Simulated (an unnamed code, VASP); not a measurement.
Cs in VASP and in the unnamed code

File INCAR:

```
PREC = Accurate
ENCUT = 520
EDIFF = 1E-6
ISMEAR = 0
SIGMA = 0.03
LREAL = F
LASPH = T
NELM = 60
ALGO = Normal
ISIF = 2
LWAVE = F
LCHARG = F
NBANDS = 10
```

The input KPOINTS:

```
Automatic mesh
0
Gamma
  8 8 8
```

Contents of POSCAR:

```
Cs
1.0
   -2.8840810378      2.8840810378      2.8840810378
    2.8840810378     -2.8840810378      2.8840810378
    2.8840810378      2.8840810378     -2.8840810378
Cs
1
Direct
    0.0000000000      0.0000000000      0.0000000000
```

Input for the unnamed code:

```yaml
crystal:
  lattice:
    - [-2.8840810378, 2.8840810378, 2.8840810378]
    - [2.8840810378, -2.8840810378, 2.8840810378]
    - [2.8840810378, 2.8840810378, -2.8840810378]
  atoms:
    - { symbol: Cs, position: [0.0, 0.0, 0.0] }
hamiltonian:
  xc: lda
  pseudopotentials:
    kind: paw
    paw:
      Cs: "pseudopotentials/Cs.paw"
basis:
  ecutwfc: 420
  fft_grid_basis: typed
kpoints:
  mp_grid: { grid: [8, 8, 8], shift: [0, 0, 0] }
magnetization:
  spin_polarized: false
scf:
  occupations: { method: gaussian, width: 0.03 }
  lower_state_search: "off"
output:
  stress: true
```

Alike in both runs: task single point; functional LDA; k mesh 8 × 8 × 8; occupations gaussian, width 0.03 eV; no spin polarisation.

|  | VASP | unnamed code |
| --- | --- | --- |
| version | VASP 6.6.1 | unnamed code |
| potentials or method | VASP PAW LDA potentials, release 64 (Cs_sv), cutoff 520 eV | plane waves (420 eV) with PAW, scalar-relativistic |
| valence electrons in the cell | 9 | 9 |

|  | VASP | unnamed code | unnamed code less VASP |
| --- | --- | --- | --- |
| pressure (GPa) | 0.0 | 0.0 | +0.01 |

LDA's correlation is that of Perdew and Zunger in VASP and of Perdew and Wang (1992) in the unnamed code.

Spin-orbit coupling is off throughout.

Run times:

|  | VASP | unnamed code |
| --- | --- | --- |
| wall time | not given | 0.75 s |
| run on | 1 core | 2 threads |
| processor | Intel Xeon 6975P-C | Arm Neoverse V2 |
| launch command | `mpirun -np 1 vasp_std > vasp.out` | `dft run input.yaml --threads 2 --pin off --max-ram 5120MiB --backend cpu --events-out ev --progress --plain --runs-dir out` |

Each run was timed once on a shared host, so it is rough. A time includes anything else that the run computed. The unnamed code was a development build. These times show the scale of the cost.
